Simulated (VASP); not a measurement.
# ZrC (Fm-3m) in VASP: notebook

ZrC is run at these levels: PBE; tasks: single point.

Everything below comes from runs of VASP 6.6.1. Logs are shortened: lines on timing, memory, paths and dates and some standing lists are left out, and cuts for length are marked.

**1. The cell of the first run**

The structure is cubic, space group Fm-3m (No. 225). The conventional cell has a = 4.709 Å, b = 4.709 Å, c = 4.709 Å, α = 90.00°, β = 90.00°, γ = 90.00°. Within 3.1 Å of Zr (site symmetry m-3m) lie 6 C at 2.35 Å. Within 3.1 Å of C (site symmetry m-3m) lie 6 Zr at 2.35 Å.

**2. Single point, PBE**

File INCAR:

```
ALGO = Normal
EDIFF = 1E-6
ENCUT = 600
GGA = PE
GGA_COMPAT = F
ISIF = 2
ISMEAR = 0
LASPH = T
LCHARG = F
LREAL = F
LWAVE = F
NBANDS = 15
NELM = 120
PREC = Accurate
SIGMA = 0.1
```

File KPOINTS:

```
k-points
0
Gamma
  16 16 16
```

File POSCAR:

```
ZrC
1.0
    0.0000000000      2.3545319004      2.3545319004
    2.3545319004      0.0000000000      2.3545319004
    2.3545319004      2.3545319004      0.0000000000
Zr C
1 1
Direct
    0.5000000000      0.5000000000      0.5000000000
    0.0000000000      0.0000000000      0.0000000000
```

Potentials or basis: VASP PAW PBE potentials, release 64 (Zr_sv, C).

The run is started by

```
$ cat potpaw_PBE.64/Zr_sv/POTCAR potpaw_PBE.64/C/POTCAR > POTCAR
$ mpirun -np 1 vasp_std > vasp.out
```

OUTCAR:

```text
EDIFF = 1E-6
   ENCUT = 600
   GGA = PE
   ISIF = 2
   ISMEAR = 0
   LASPH = T
   LREAL = F
   NELM = 120
   PREC = Accurate

 ion  position               nearest neighbor table
   1  0.500  0.500  0.500-   2 2.35   2 2.35   2 2.35   2 2.35   2 2.35   2 2.35
   2  0.000  0.000  0.000-   1 2.35   1 2.35   1 2.35   1 2.35   1 2.35   1 2.35

  LATTYP: Found a face centered cubic cell.
 ALAT       =     4.7090638008

  Lattice vectors:

 A1 = (   0.0000000000,   2.3545319004,   2.3545319004)
 A2 = (   2.3545319004,   0.0000000000,   2.3545319004)
 A3 = (   2.3545319004,   2.3545319004,   0.0000000000)

Analysis of symmetry for initial positions (statically):
=====================================================================
 Subroutine PRICEL returns:
 Original cell was already a primitive cell.

 Routine SETGRP: Setting up the symmetry group for a
 face centered cubic supercell.

 Subroutine GETGRP returns: Found 48 space group operations
 (whereof 48 operations were pure point group operations)
 out of a pool of 48 trial point group operations.

The static configuration has the point symmetry O_h .

Analysis of symmetry for dynamics (positions and initial velocities):
=====================================================================
 Subroutine PRICEL returns:
 Original cell was already a primitive cell.

 Routine SETGRP: Setting up the symmetry group for a
 face centered cubic supercell.

 Subroutine GETGRP returns: Found 48 space group operations
 (whereof 48 operations were pure point group operations)
 out of a pool of 48 trial point group operations.

The dynamic configuration has the point symmetry O_h .

 Subroutine INISYM returns: Found 48 space group operations
 (whereof 48 operations are pure point group operations),
 and found     1 'primitive' translations

----------------------------------------------------------------------------------------

                                     Primitive cell

  volume of cell :      26.1062

  direct lattice vectors                    reciprocal lattice vectors
     0.000000000  2.354531900  2.354531900    -0.212356435  0.212356435  0.212356435
     2.354531900  0.000000000  2.354531900     0.212356435 -0.212356435  0.212356435
     2.354531900  2.354531900  0.000000000     0.212356435  0.212356435 -0.212356435

  length of vectors
     3.329810947  3.329810947  3.329810947     0.367812134  0.367812134  0.367812134

  position of ions in fractional coordinates (direct lattice)
     0.500000000  0.500000000  0.500000000
     0.000000000  0.000000000  0.000000000

  ion indices of the primitive-cell ions
   primitive index   ion index
                 1           1
                 2           2

----------------------------------------------------------------------------------------

 KPOINTS: k-points

Automatic generation of k-mesh.
 Grid dimensions read from file:
 generate k-points for:   16   16   16

 Generating k-lattice:

  Cartesian coordinates                     Fractional coordinates (reciprocal lattice)
    -0.013272277  0.013272277  0.013272277     0.062500000  0.000000000  0.000000000
     0.013272277 -0.013272277  0.013272277     0.000000000  0.062500000  0.000000000
     0.013272277  0.013272277 -0.013272277     0.000000000  0.000000000  0.062500000

  Length of vectors
     0.022988258  0.022988258  0.022988258

  Shift w.r.t. Gamma in fractional coordinates (k-lattice)
     0.000000000  0.000000000  0.000000000

 Subroutine IBZKPT returns following result:
 ===========================================

 Found    145 irreducible k-points:

 Following reciprocal coordinates:
            Coordinates               Weight
  0.000000  0.000000  0.000000      1.000000
  0.062500  0.000000  0.000000      8.000000
  0.125000  0.000000  0.000000      8.000000
  0.187500  0.000000  0.000000      8.000000
  0.250000  0.000000  0.000000      8.000000
  0.312500  0.000000  0.000000      8.000000
[... 16 lines left out ...]
 -0.125000  0.062500  0.000000     24.000000
 -0.062500  0.062500  0.000000     12.000000
 [... further k-points ...]
   k-points           NKPTS =    145   k-points in BZ     NKDIM =    145   number of bands    NBANDS=     15
   number of dos      NEDOS =    301   number of ions     NIONS =      2
   total plane-waves  NPLWV =  21952
   dimension x,y,z NGX =    28 NGY =   28 NGZ =   28
   dimension x,y,z NGXF=    56 NGYF=   56 NGZF=   56
   ions per type =               1   1
   NGX,Y,Z   is equivalent  to a cutoff of  13.98, 13.98, 13.98 a.u.
   NGXF,Y,Z  is equivalent  to a cutoff of  27.96, 27.96, 27.96 a.u.
 SYSTEM =  unknown system
   PREC   = accura    normal or accurate (medium, high low for compatibility)
   ISTART =      0    job   : 0-new  1-cont  2-samecut
   ICHARG =      2    charge: 1-file 2-atom 10-const
   ISPIN  =      1    spin polarized calculation?
   LNONCOLLINEAR =      F non collinear calculations
   LSORBIT =      F    spin-orbit coupling
   LASPH  =      T    aspherical Exc in radial PAW
   ENCUT  =  600.0 eV  44.10 Ry    6.64 a.u.   6.65  6.65  6.65*2*pi/ulx,y,z
   NELM   =    120;   NELMIN=  2; NELMDL= -5     # of ELM steps
   EDIFF  = 0.1E-05   stopping-criterion for ELM
   LREAL  =      F    real-space projection
   EDIFFG = 0.1E-04   stopping-criterion for IOM
   NSW    =      0    number of steps for IOM
   IBRION =     -1    ionic relax: 0-MD 1-quasi-New 2-CG
   NFREE  =      0    steps in history (QN), initial steepest desc. (CG)
   ISIF   =      2    stress and relaxation
   ISYM   =      2    0-nonsym 1-usesym 2-fastsym
   POTIM  = 0.5000    time-step for ionic-motion
   TEBEG  =    0.0;   TEEND  =   0.0 temperature during run
   PSTRESS=    0.0 pullay stress
   NELECT =      16.0000    total number of electrons
   NUPDOWN=      -1.0000    fix difference up-down
   EMIN   =  10.00;   EMAX   =-10.00  energy-range for DOS
   EFERMI =   0.00;   METHOD = LEGACY
   ISMEAR =     0;   SIGMA  =   0.10  broadening in eV -4-tet -1-fermi 0-gaus
   EFERMI_NEDOS =   21; number of points for ismear=-14 and -15
   IALGO  =     38    algorithm
   IMIX   =      4    mixing-type and parameters
     AMIX     =   0.40;   BMIX     =  1.00
     AMIX_MAG =   1.60;   BMIX_MAG =  1.00
  volume/ion in A,a.u.               =      13.05        88.09
  Fermi-wavevector in a.u.,A,eV,Ry     =   1.390594  2.627841 26.310276  1.933751
  Thomas-Fermi vector in A             =   2.514514
   LORBIT       =      0    0 simple, 1 ext, 2 COOP (PROOUT), +10 PAW based schemes
   GGA     = PE    functional components
   LHFCALC =     F    Hartree Fock is set to
   AEXX    =    0.0000 exact exchange contribution
   IVDW    =     0    specifies the selected vdW correction
   LEPSILON=     F    determine dielectric tensor
   LRPA    =     F    only Hartree local field effects (RPA)
 non-spin polarized calculation
 Gauss-broadening in eV      SIGMA  =   0.10
  energy-cutoff  :      600.00
  volume of cell :       26.11
 maximum number of plane-waves:       895
   NGX = 13   NGY = 13   NGZ = 13

 number of electron      16.0000000 magnetization

 Free energy of the ion-electron system (eV)
  ---------------------------------------------------
  ext. energy  EPLUGINS =         0.00000000
  ---------------------------------------------------
  free energy    TOTEN  =       -19.46311784 eV

  energy without entropy =      -19.46117925  energy(sigma->0) =      -19.46214855

 E-fermi :   9.5383     XC(G=0): -12.1060

 val. band max:        9.5302197968   @ k =   0.3125   0.2500   0.0000
 cond. band min:       9.5402324340   @ k =   0.4375   0.4375   0.0000
 fundamental gap:      0.0100126372
 Fermi energy:         9.5383208338

 k-point     1 :       0.0000    0.0000    0.0000
  band No.  band energies     occupation
      1     -38.5776      2.00000
      2     -16.2919      2.00000
      3     -16.2919      2.00000
      4     -16.2919      2.00000
      5      -1.7384      2.00000
      6      10.4823      0.00000
      7      10.4823      0.00000
      8      10.4823      0.00000
      9      10.6414      0.00000
     10      10.6414      0.00000
     11      10.6414      0.00000
     12      12.3456      0.00000
     13      12.3456      0.00000
     14      16.7939      0.00000
     15      20.0034      0.00000

 k-point     2 :       0.0625    0.0000    0.0000
  band No.  band energies     occupation
      1     -38.5738      2.00000
      2     -16.3262      2.00000
      3     -16.2949      2.00000
      4     -16.2949      2.00000
      5      -1.6501      2.00000
      6       9.7435      0.00372
      7       9.9420      0.00000
      8       9.9420      0.00000
      9      10.8537      0.00000
     10      10.8537      0.00000
     11      11.1756      0.00000
     12      12.8566      0.00000
     13      12.8566      0.00000
     14      16.9889      0.00000
     15      20.2468      0.00000

 k-point     3 :       0.1250    0.0000    0.0000
  band No.  band energies     occupation
      1     -38.5632      2.00000
      2     -16.4228      2.00000
      3     -16.3034      2.00000
      4     -16.3034      2.00000
      5      -1.3941      2.00000
      6       8.7953      2.00000
      7       9.1664      2.00000
      8       9.1664      2.00000
      9      11.1398      0.00000
     10      11.1398      0.00000
     11      11.5978      0.00000
     12      13.8856      0.00000
     13      13.8856      0.00000
     14      17.4950      0.00000
     15      20.9155      0.00000
[... 343 lines left out ...]
 k-point    23 :      -0.1250    0.0625    0.0000
  band No.  band energies     occupation
      1     -38.5554      2.00000
      2     -16.4786      2.00000
      3     -16.3343      2.00000
      4     -16.2988      2.00000
      5      -1.2086      2.00000
      6       8.2724      2.00000
      7       8.6488      2.00000
      8       8.9487      2.00000
      9      11.0351      0.00000
     10      11.6829      0.00000
     11      11.9534      0.00000
     12      13.7099      0.00000
     13      14.9562      0.00000
     14      17.8734      0.00000
     15      21.3806      0.00000

 k-point    24 :      -0.0625    0.0625    0.0000
  band No.  band energies     occupation
      1     -38.5678      2.00000
      2     -16.3735      2.00000
      3     -16.3136      2.00000
      4     -16.2935      2.00000
      5      -1.5074      2.00000
      6       9.1604      2.00000
      7       9.3730      1.98063
      8       9.5180      1.22599
      9      10.7834      0.00000
     10      11.4010      0.00000
     11      11.4843      0.00000
     12      12.9651      0.00000
     13      13.8170      0.00000
     14      17.3025      0.00000
     15      20.6315      0.00000

 [... further k-points ...]

------------------------ aborting loop because EDIFF is reached ----------------------------------------

  FORCE on cell =-STRESS in cart. coord.  units (eV):
  Direction    XX          YY          ZZ          XY          YZ          ZX
  --------------------------------------------------------------------------------------
  -------------------------------------------------------------------------------------
  Total        0.0168963      0.0168963      0.0168963      0.0000000     -0.0000000      0.0000000
  in kB        1.0369500      1.0369500      1.0369500      0.0000000     -0.0000000      0.0000000
  external PRESSURE =       1.0369500 kB  Pullay stress =       0.0000000 kB

 VOLUME and BASIS-vectors are now :
 -----------------------------------------------------------------------------
  energy-cutoff  :      600.00
  volume of cell :       26.11
      direct lattice vectors                 reciprocal lattice vectors
     0.000000000  2.354531900  2.354531900    -0.212356435  0.212356435  0.212356435
     2.354531900  0.000000000  2.354531900     0.212356435 -0.212356435  0.212356435
     2.354531900  2.354531900  0.000000000     0.212356435  0.212356435 -0.212356435

 POSITION                                       TOTAL-FORCE (eV/Angst)
 -----------------------------------------------------------------------------------
      2.35453      2.35453      2.35453        -0.000000     -0.000000      0.000000
      0.00000      0.00000      0.00000         0.000000      0.000000     -0.000000
 -----------------------------------------------------------------------------------
    total drift:                                0.000000      0.000000      0.000000

  FREE ENERGIE OF THE ION-ELECTRON SYSTEM (eV)
  ---------------------------------------------------
  free  energy   TOTEN  =       -19.4631178403 eV

  energy  without entropy=      -19.4611792537  energy(sigma->0) =      -19.46214855
```

It took 47 s on 1 thread of Intel Xeon 8481C, shared host; peak memory 0.21 GiB.

What came out:

```yaml
Free_energy: -19.4631 eV
Pressure: 0.1 GPa
Band_gap_on_the_k_mesh: zero (bands 8 and 9 overlap by 1.30 eV)
```

Levels at points of the mesh, in eV from the Fermi level:
| k point | band 5 | band 6 | band 7 | band 8 | band 9 | band 10 | band 11 | band 12 |
| --- | --- | --- | --- | --- | --- | --- | --- | --- |
| (0.00, 0.00, 0.00) | -11.28 | 0.94 | 0.94 | 0.94 | 1.10 | 1.10 | 1.10 | 2.81 |
| (0.50, 0.00, 0.00) | -8.23 | -5.26 | -2.90 | -2.90 | 4.48 | 4.48 | 5.31 | 6.52 |
| (0.50, 0.50, 0.00) | -10.11 | -2.06 | -1.73 | 0.06 | 0.06 | 4.43 | 5.63 | 5.63 |

**3. Single point, PBE (12.66 Å³/atom)**

This run uses another cell than the first one, of 12.66 Å³/atom.

File INCAR:

```
SYSTEM = ZrC
ALGO = Normal ; EDIFF = 1E-6
ENCUT = 600 ; GGA = PE
GGA_COMPAT = .FALSE. ; ISIF = 2
ISMEAR = 0 ; LASPH = .TRUE.
LCHARG = .TRUE. ; LELF = .TRUE.
LREAL = .FALSE. ; LVHAR = .TRUE.
LWAVE = .FALSE. ; NBANDS = 15
NELM = 120 ; PREC = Accurate
SIGMA = 0.1
```

File KPOINTS:

```
k-points
0
G
  16 16 16
  0 0 0
```

File POSCAR:

```
ZrC
1.0
    0.0000000000      2.3307471238      2.3307471238
    2.3307471238      0.0000000000      2.3307471238
    2.3307471238      2.3307471238      0.0000000000
Zr C
1 1
Direct
    0.5000000000      0.5000000000      0.5000000000
    0.0000000000      0.0000000000      0.0000000000
```

Potentials or basis: VASP PAW PBE potentials, release 64 (Zr_sv, C).

The run is started by

```
$ cat potpaw_PBE.64/Zr_sv/POTCAR potpaw_PBE.64/C/POTCAR > POTCAR
$ mpirun -np 1 vasp_std > vasp.out
```

It took 61 s on 1 thread of Intel Xeon (Emerald Rapids), shared host; peak memory 0.21 GiB.

It converged, with:

| Item | Value |
| --- | --- |
| Free energy | -19.4447 eV |
| Pressure | 7.3 GPa |
| Band gap on the k mesh | zero (bands 8 and 9 overlap by 1.32 eV) |

Levels at points of the mesh, in eV from the Fermi level:
```csv
k point,band 6,band 7,band 8,band 9,band 10,band 11
"(0.00, 0.00, 0.00)",0.95,0.95,0.95,1.11,1.11,1.11
"(0.50, 0.00, 0.00)",-5.38,-3.00,-3.00,4.65,4.65,5.50
"(0.50, 0.50, 0.00)",-2.01,-1.83,0.10,0.10,4.60,5.86
```

Caveat: the cell stands under pressure.

The gap in the log of VASP goes by the Fermi energy; the results here count the filled bands.